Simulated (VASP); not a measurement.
# Be2Se3 in VASP: further runs, part 2 of 2

VASP 6.6.1.

## 3. Single point, PBE

This run uses another cell than the first one, of 19.62 Å³/atom.

The input, INCAR:

```
PREC = Accurate
ENCUT = 600
EDIFF = 1E-6
ISMEAR = 0
SIGMA = 0.2
LREAL = False
LASPH = True
NELM = 120
ALGO = Normal
ISIF = 2
LWAVE = False
LCHARG = False
GGA = PE
NBANDS = 19
GGA_COMPAT = False
```

The input, KPOINTS:

```
regular mesh
0
Gamma
  4 4 4
```

The input, POSCAR:

```
Be2Se3
1.0
    2.9204540060      1.6861249065      3.3207689395
   -2.9204540060      1.6861249065      3.3207689395
    0.0000000000     -3.3722498131      3.3207689395
Be Se
2 3
Direct
    0.0000000000      0.0000000000      0.0000000000
    0.5000000000      0.5000000000      0.5000000000
    0.5000000000      0.5000000000      0.0000000000
    0.0000000000      0.5000000000      0.5000000000
    0.5000000000      0.0000000000      0.5000000000
```

Potentials or basis: VASP PAW PBE potentials, release 64 (Be, Se).

Command:

```console
cat potpaw_PBE.64/Be/POTCAR potpaw_PBE.64/Se/POTCAR > POTCAR
mpirun -np 1 vasp_std > vasp.out
```

OUTCAR:

```text
PREC = Accurate
   ENCUT = 600
   EDIFF = 1E-6
   ISMEAR = 0
   LREAL = False
   LASPH = True
   NELM = 120
   ISIF = 2
   GGA = PE

 ion  position               nearest neighbor table
   1  0.000  0.000  0.000-
   2  0.500  0.500  0.500-   4 2.37   5 2.37   5 2.37   4 2.37   3 2.37   3 2.37
   3  0.500  0.500  0.000-   2 2.37   2 2.37
   4  0.000  0.500  0.500-   2 2.37   2 2.37
   5  0.500  0.000  0.500-   2 2.37   2 2.37

  LATTYP: Found a trigonal (rhomboedric) cell.
 ALAT       =     4.7328189434
 COS(alpha) =     0.2384630919

  Lattice vectors:

 A1 = (   2.9204540060,   1.6861249065,   3.3207689395)
 A2 = (  -2.9204540060,   1.6861249065,   3.3207689395)
 A3 = (   0.0000000000,  -3.3722498131,   3.3207689395)

Analysis of symmetry for initial positions (statically):
=====================================================================
 Subroutine PRICEL returns:
 Original cell was already a primitive cell.

 Routine SETGRP: Setting up the symmetry group for a
 trigonal (rhombohedral) supercell.

 Subroutine GETGRP returns: Found 12 space group operations
 (whereof 12 operations were pure point group operations)
 out of a pool of 12 trial point group operations.

The static configuration has the point symmetry D_3d.

Analysis of symmetry for dynamics (positions and initial velocities):
=====================================================================
 Subroutine PRICEL returns:
 Original cell was already a primitive cell.

 Routine SETGRP: Setting up the symmetry group for a
 trigonal (rhombohedral) supercell.

 Subroutine GETGRP returns: Found 12 space group operations
 (whereof 12 operations were pure point group operations)
 out of a pool of 12 trial point group operations.

The dynamic configuration has the point symmetry D_3d.

 Subroutine INISYM returns: Found 12 space group operations
 (whereof 12 operations are pure point group operations),
 and found     1 'primitive' translations

----------------------------------------------------------------------------------------

                                     Primitive cell

  volume of cell :      98.1138

  direct lattice vectors                    reciprocal lattice vectors
     2.920454006  1.686124906  3.320768940     0.171206257  0.098845979  0.100378358
    -2.920454006  1.686124906  3.320768940    -0.171206257  0.098845979  0.100378358
     0.000000000 -3.372249813  3.320768940     0.000000000 -0.197691957  0.100378358

  length of vectors
     4.732818943  4.732818943  4.732818943     0.221715865  0.221715865  0.221715865

  position of ions in fractional coordinates (direct lattice)
     0.000000000  0.000000000  0.000000000
     0.500000000  0.500000000  0.500000000
     0.500000000  0.500000000  0.000000000
     0.000000000  0.500000000  0.500000000
     0.500000000  0.000000000  0.500000000

  ion indices of the primitive-cell ions
   primitive index   ion index
                 1           1
                 2           2
                 3           3
                 4           4
                 5           5

[... 27 lines left out ...]
            Coordinates               Weight
  0.000000  0.000000  0.000000      1.000000
  0.250000  0.000000  0.000000      6.000000
  0.500000  0.000000  0.000000      3.000000
  0.250000  0.250000  0.000000      6.000000
  0.500000  0.250000  0.000000     12.000000
 -0.250000  0.250000  0.000000      6.000000
  0.500000  0.500000  0.000000      3.000000
  0.250000  0.250000  0.250000      2.000000
  0.500000  0.250000  0.250000      6.000000
 -0.250000  0.250000  0.250000      6.000000
  0.500000  0.500000  0.250000      6.000000
 -0.250000  0.500000  0.250000      6.000000
  0.500000  0.500000  0.500000      1.000000
   k-points           NKPTS =     13   k-points in BZ     NKDIM =     13   number of bands    NBANDS=     19
   number of dos      NEDOS =    301   number of ions     NIONS =      5
   total plane-waves  NPLWV =  64000
   dimension x,y,z NGX =    40 NGY =   40 NGZ =   40
   dimension x,y,z NGXF=    80 NGYF=   80 NGZF=   80
   ions per type =               2   3
   NGX,Y,Z   is equivalent  to a cutoff of  14.05, 14.05, 14.05 a.u.
   NGXF,Y,Z  is equivalent  to a cutoff of  28.10, 28.10, 28.10 a.u.
 SYSTEM =  unknown system
   PREC   = accura    normal or accurate (medium, high low for compatibility)
   ISTART =      0    job   : 0-new  1-cont  2-samecut
   ICHARG =      2    charge: 1-file 2-atom 10-const
   ISPIN  =      1    spin polarized calculation?
   LNONCOLLINEAR =      F non collinear calculations
   LSORBIT =      F    spin-orbit coupling
   LASPH  =      T    aspherical Exc in radial PAW
   ENCUT  =  600.0 eV  44.10 Ry    6.64 a.u.   9.45  9.45  9.45*2*pi/ulx,y,z
   NELM   =    120;   NELMIN=  2; NELMDL= -5     # of ELM steps
   EDIFF  = 0.1E-05   stopping-criterion for ELM
   LREAL  =      F    real-space projection
   EDIFFG = 0.1E-04   stopping-criterion for IOM
   NSW    =      0    number of steps for IOM
   IBRION =     -1    ionic relax: 0-MD 1-quasi-New 2-CG
   NFREE  =      0    steps in history (QN), initial steepest desc. (CG)
   ISIF   =      2    stress and relaxation
   ISYM   =      2    0-nonsym 1-usesym 2-fastsym
   POTIM  = 0.5000    time-step for ionic-motion
   TEBEG  =    0.0;   TEEND  =   0.0 temperature during run
   PSTRESS=    0.0 pullay stress
   NELECT =      22.0000    total number of electrons
   NUPDOWN=      -1.0000    fix difference up-down
   EMIN   =  10.00;   EMAX   =-10.00  energy-range for DOS
   EFERMI =   0.00;   METHOD = LEGACY
   ISMEAR =     0;   SIGMA  =   0.20  broadening in eV -4-tet -1-fermi 0-gaus
   EFERMI_NEDOS =   21; number of points for ismear=-14 and -15
   IALGO  =     38    algorithm
   IMIX   =      4    mixing-type and parameters
     AMIX     =   0.40;   BMIX     =  1.00
     AMIX_MAG =   1.60;   BMIX_MAG =  1.00
  volume/ion in A,a.u.               =      19.62       132.42
  Fermi-wavevector in a.u.,A,eV,Ry     =   0.994578  1.879481 13.458697  0.989186
  Thomas-Fermi vector in A             =   2.126539
   LORBIT       =      0    0 simple, 1 ext, 2 COOP (PROOUT), +10 PAW based schemes
   GGA     = PE    functional components
   LHFCALC =     F    Hartree Fock is set to
   AEXX    =    0.0000 exact exchange contribution
   IVDW    =     0    specifies the selected vdW correction
   LEPSILON=     F    determine dielectric tensor
   LRPA    =     F    only Hartree local field effects (RPA)
 non-spin polarized calculation
 Gauss-broadening in eV      SIGMA  =   0.20
  energy-cutoff  :      600.00
  volume of cell :       98.11
 maximum number of plane-waves:      3288
 NGX is ok and might be reduce to    40

 number of electron      21.9999996 magnetization

 Free energy of the ion-electron system (eV)
  ---------------------------------------------------
  ext. energy  EPLUGINS =         0.00000000
  ---------------------------------------------------
  free energy    TOTEN  =       -15.51652316 eV

  energy without entropy =      -15.46010711  energy(sigma->0) =      -15.48831514

 E-fermi :   3.9662     XC(G=0):  -9.3903

 val. band max:        3.8984016045   @ k =   0.2500   0.2500   0.0000
 cond. band min:       4.0325158185   @ k =   0.5000   0.5000   0.2500
 fundamental gap:      0.1341142140
 Fermi energy:         3.9662328637

 k-point     1 :       0.0000    0.0000    0.0000
  band No.  band energies     occupation
      1     -11.3454      2.00000
      2      -7.9847      2.00000
      3      -7.9847      2.00000
      4      -3.2166      2.00000
      5      -1.4553      2.00000
      6      -1.4553      2.00000
[... 263 lines left out ...]
      6      -1.1575      2.00000
[... 11 lines left out ...]
     18      10.3007      0.00000
     19      10.3007      0.00000

------------------------ aborting loop because EDIFF is reached ----------------------------------------

  FORCE on cell =-STRESS in cart. coord.  units (eV):
  Direction    XX          YY          ZZ          XY          YZ          ZX
  --------------------------------------------------------------------------------------
  -------------------------------------------------------------------------------------
  Total       -0.1438039     -0.1438039     -0.0074069      0.0000000      0.0000000      0.0000000
  in kB       -2.3482880     -2.3482880     -0.1209524      0.0000000      0.0000000      0.0000000
  external PRESSURE =      -1.6058428 kB  Pullay stress =       0.0000000 kB

 VOLUME and BASIS-vectors are now :
 -----------------------------------------------------------------------------
  energy-cutoff  :      600.00
  volume of cell :       98.11
      direct lattice vectors                 reciprocal lattice vectors
     2.920454006  1.686124906  3.320768940     0.171206257  0.098845979  0.100378358
    -2.920454006  1.686124906  3.320768940    -0.171206257  0.098845979  0.100378358
     0.000000000 -3.372249813  3.320768940     0.000000000 -0.197691957  0.100378358

 POSITION                                       TOTAL-FORCE (eV/Angst)
 -----------------------------------------------------------------------------------
      0.00000      0.00000      0.00000        -0.000000     -0.000000     -0.000000
      0.00000     -0.00000      4.98115        -0.000000      0.000000     -0.000000
      0.00000      1.68612      3.32077         0.000000     -0.000000      0.000000
     -1.46023     -0.84306      3.32077        -0.000000     -0.000000     -0.000000
      1.46023     -0.84306      3.32077        -0.000000      0.000000      0.000000
 -----------------------------------------------------------------------------------
    total drift:                                0.000000      0.000000     -0.000000

  FREE ENERGIE OF THE ION-ELECTRON SYSTEM (eV)
  ---------------------------------------------------
  free  energy   TOTEN  =       -15.5165231623 eV

  energy  without entropy=      -15.4601071098  energy(sigma->0) =      -15.48831514
```

OSZICAR:

```text
N       E                     dE             d eps       ncg     rms          rms(c)
DAV:   1     0.100106682295E+03    0.10011E+03   -0.98246E+03   494   0.109E+03
DAV:   2    -0.694409203083E+01   -0.10705E+03   -0.10297E+03   657   0.168E+02
DAV:   3    -0.156285945697E+02   -0.86845E+01   -0.85207E+01   641   0.533E+01
DAV:   4    -0.157600788662E+02   -0.13148E+00   -0.13108E+00   616   0.687E+00
DAV:   5    -0.157610876224E+02   -0.10088E-02   -0.10087E-02   605   0.677E-01    0.646E+00
DAV:   6    -0.155375677108E+02    0.22352E+00   -0.57781E-01   585   0.226E+00    0.379E+00
DAV:   7    -0.155155411357E+02    0.22027E-01   -0.79081E-02   602   0.136E+00    0.144E+00
DAV:   8    -0.155165508171E+02   -0.10097E-02   -0.10019E-02   602   0.567E-01    0.127E-01
DAV:   9    -0.155164802501E+02    0.70567E-04   -0.16389E-03   564   0.193E-01    0.433E-02
DAV:  10    -0.155165222857E+02   -0.42036E-04   -0.92301E-05   567   0.573E-02    0.216E-02
DAV:  11    -0.155165231623E+02   -0.87662E-06   -0.78735E-06   616   0.137E-02
   1 F= -.15516523E+02 E0= -.15488315E+02  d E =-.564161E-01
```

Wall time 22 s (1 thread of Intel Xeon 8481C, shared host); peak memory 0.24 GiB.

What came out:

```yaml
Free_energy: -15.5165 eV
Pressure: -0.2 GPa
Band_gap_on_the_k_mesh: zero (bands 11 and 12 overlap by 1.64 eV)
```

Levels at points of the mesh, in eV from the Fermi level:
```csv
k point,band 8,band 9,band 10,band 11,band 12,band 13,band 14,band 15
"(0.00, 0.00, 0.00)",-2.53,-2.51,-1.68,0.80,0.91,1.31,1.31,3.04
"(0.50, 0.00, 0.00)",-2.94,-2.63,-2.25,-1.88,1.50,1.59,1.64,2.44
"(0.50, 0.50, 0.00)",-2.88,-2.40,-1.97,-0.66,1.51,1.94,2.18,3.06
"(0.50, 0.50, 0.50)",-1.60,-0.80,-0.80,1.46,1.95,1.95,3.17,3.17
```

## 4. Single point, PBE

The input, INCAR:

```
PREC = Accurate
ENCUT = 600
EDIFF = 1E-6
ISMEAR = 0
SIGMA = 0.2
LREAL = F
LASPH = T
NELM = 120
ALGO = Normal
ISIF = 2
LWAVE = F
LCHARG = F
GGA = PE
NBANDS = 33
GGA_COMPAT = F
```

The input, KPOINTS:

```
Automatic mesh
0
Gamma
  3 3 3
```

The input, POSCAR:

```
Be2Se3
1.0
    4.3230220421      2.4958979408      3.0833719739
   -4.3230220421      2.4958979408      3.0833719739
    0.0000000000     -4.9917958784      3.0833719766
Be Se
4 6
Direct
    0.0000000000      0.0000000000      0.5000000000
    0.5000000000      0.0000000000      0.0000000000
    0.0000000000      0.5000000000      0.0000000000
    0.5000000000      0.5000000000      0.5000000000
    0.2530255307      0.7373913520      0.2523936616
    0.2523936616      0.2530255307      0.7373913520
    0.7373913520      0.2523936616      0.2530255307
    0.7469744693      0.2626086480      0.7476063384
    0.7476063384      0.7469744693      0.2626086480
    0.2626086480      0.7476063384      0.7469744693
```

Command:

```console
cat potpaw_PBE.64/Be/POTCAR potpaw_PBE.64/Se/POTCAR > POTCAR
mpirun -np 1 vasp_std > vasp.out
```

Wall time 54 s (1 thread of Intel Xeon 8481C, shared host); peak memory 0.32 GiB.

It converged, with:

| Quantity | Value |
| --- | --- |
| Free energy | -36.1077 eV |
| Pressure | -0.1 GPa |
| Largest force | 0.034 eV/Å |
| Band gap on the k mesh | zero (bands 22 and 23 overlap by 2.04 eV) |

Forces in eV/Å, atoms in the order of the input:
```
Be   0.000  0.000  0.000
Be   0.000  0.000  0.000
Be   0.000  0.000  0.000
Be   0.000  0.000  0.000
Se  -0.026  0.010  0.018
Se   0.005 -0.028  0.018
Se   0.022  0.018  0.018
Se   0.026 -0.010 -0.018
Se  -0.005  0.028 -0.018
Se  -0.022 -0.018 -0.018
```

Stress tensor (GPa, compression positive):
```
 0.17  0.00  0.00
 0.00  0.17  0.00
 0.00  0.00 -0.53
```

Levels at points of the mesh, in eV from the Fermi level:
```
           k point  band 18  band 19  band 20  band 21  band 22  band 23  band 24  band 25  band 26  band 27
(0.00, 0.00, 0.00)    -1.49     0.31     1.16     1.20     1.20     1.21     1.21     1.46     2.16     2.35
```

## 5. Summary

```csv
cell,k mesh,gap on the mesh (eV),pressure (GPa),largest force (eV/Å)
"a = 8.574 Å, angles 23.7°, 5 atoms, atomic positions A",5 × 5 × 5,none,0.4,0.04
"a = 4.733 Å, angles 76.2°, 5 atoms, atomic positions B",4 × 4 × 4,none,-0.2,-
"a = 5.867 Å, angles 94.9°, 10 atoms, atomic positions C",3 × 3 × 3,none,-0.1,0.03
```

Alike in all rows: task single point; level PBE; potentials or basis VASP PAW PBE potentials, release 64 (Be, Se); no spin polarisation; cutoff (eV) 600; smearing gaussian 0.2 eV.

Caveats: some runs use coarse meshes.

Total energies depend on the potentials used, so only differences within one code and one set of settings carry meaning.

The gap in the log of VASP goes by the Fermi energy; the results here count the filled bands.